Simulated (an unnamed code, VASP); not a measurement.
Si5C4 in VASP and in the unnamed code

Contents of INCAR:

```
PREC     = Accurate       # precision mode
ENCUT    = 520            # plane-wave cutoff, eV
EDIFF    = 1E-7           # SCF threshold, eV
ISMEAR   = 0              # smearing method
SIGMA    = 0.05           # smearing width, eV
LREAL    = F              # projectors in reciprocal space
LASPH    = T              # aspherical terms in the spheres
NELM     = 150            # most SCF steps
ALGO     = Normal         # electronic algorithm
ISIF     = 2              # what is computed and relaxed
LWAVE    = F              # write WAVECAR
LCHARG   = T              # write CHGCAR
ISPIN    = 2              # spin polarisation
MAGMOM   = 0 0 0 0 0 0 0 0 2 # initial moments
LORBIT   = 11             # projections on sites
LDIPOL   = T            
IDIPOL   = 3            
DIPOL    = 0.5 0.5 0.372
GGA      = RP             # functional
LELF     = T              # ELF
LVHAR    = T            
LVACPOTAV= T            
NBANDS   = 32             # bands
```

File KPOINTS:

```
Automatic mesh
0
Gamma
  9 9 1
```

Contents of POSCAR:

```
Si5C4
1.0
    3.0920147376      0.0000000000      0.0000000000
   -1.5460073688      2.6777633116      0.0000000000
    0.0000000000      0.0000000000     23.7337369325
C Si
4 5
Direct
    0.3333333333      0.6666666666      0.1685364598
    0.6666666667      0.3333333333      0.2754269373
    0.3333333333      0.6666666666      0.3835939576
    0.6666666667      0.3333333333      0.4915758428
    0.6666666667      0.3333333333      0.1950726408
    0.3333333333      0.6666666666      0.3019631184
    0.6666666667      0.3333333333      0.4085742396
    0.3333333333      0.6666666666      0.5154576781
    0.3333333333      1.1666666666      0.6112232641
```

Input for the unnamed code:

```yaml
crystal:
  lattice:
    - [3.0920147376, 0.0, 0.0]
    - [-1.5460073688, 2.6777633116, 0.0]
    - [0.0, 0.0, 23.7337369325]
  atoms:
    - { symbol: C, position: [0.3333333333, 0.6666666666, 0.1685364598] }
    - { symbol: Si, position: [0.6666666667, 0.3333333333, 0.1950726408] }
    - { symbol: C, position: [0.6666666667, 0.3333333333, 0.2754269373] }
    - { symbol: Si, position: [0.3333333333, 0.6666666666, 0.3019631184] }
    - { symbol: C, position: [0.3333333333, 0.6666666666, 0.3835939576] }
    - { symbol: Si, position: [0.6666666667, 0.3333333333, 0.4085742396] }
    - { symbol: C, position: [0.6666666667, 0.3333333333, 0.4915758428] }
    - { symbol: Si, position: [0.3333333333, 0.6666666666, 0.5154576781] }
    - { symbol: Si, position: [0.3333333333, 1.1666666666, 0.6112232641], spin: 2.0 }
kpoints:
  mp_grid: { grid: [9, 9, 1] }
hamiltonian:
  xc: rpbe
  pseudopotentials: { kind: paw, paw: { folder: soft_1 } }
scf:
  occupations: { method: gaussian, width: 0.05 }
output:
  forces: true
  eigenvalues: true
magnetization:
  spin_polarized: true
efield:
  axis: 3
  dipole_correction: true
  ramp_width: 0.04
```

Alike in both runs: task single point; functional RPBE; k mesh 9 × 9 × 1; occupations gaussian, width 0.05 eV; collinear spin.

```csv
,VASP,unnamed code
version,VASP 6.6.1,unnamed code
potentials or method,"VASP PAW PBE potentials, release 64 (C, Si)","scalar-relativistic, plane waves, PAW"
plane-wave cutoff (eV),520,420
valence electrons in the cell,36,36
```

VASP gave:

```
gap on the k mesh at the Fermi level (eV)                     : none
rms of the force components (eV/Å)                            : 0.809
net moment per atom (μB)                                      : 0.00
size of the moment on the site where the two differ most (μB) : 0.00
```

Which values does the unnamed code return?

gap on the k mesh at the Fermi level (eV): none; rms of the force components (eV/Å): 0.863; net moment per atom (μB): 0.10; size of the moment on the site where the two differ most (μB): 0.41.

VASP's potentials were made for PBE, not for RPBE. Site moments also hang on the region over which each program counts them. A gap of «none» marks a metal or a gap that the smearing closes.

How long it took:

|  | VASP | unnamed code |
| --- | --- | --- |
| wall time | not given | 62 s |
| run on | 1 core | 1 thread |
| processor | Intel Xeon Platinum 8259CL (Skylake/Cascade Lake) | Intel Xeon Platinum 8259CL (Skylake/Cascade Lake) |
| launch command | `mpirun -np 1 vasp_std > vasp.out` | `dft run input.yaml --threads 1 --pin off --max-ram 3072MiB --backend cpu --events-out ev --progress --plain --runs-dir out` |

Each run was timed once on a shared host, so it is rough. A run may also have computed things that aren't shown. The unnamed code was a development build. These times show the scale of the cost.
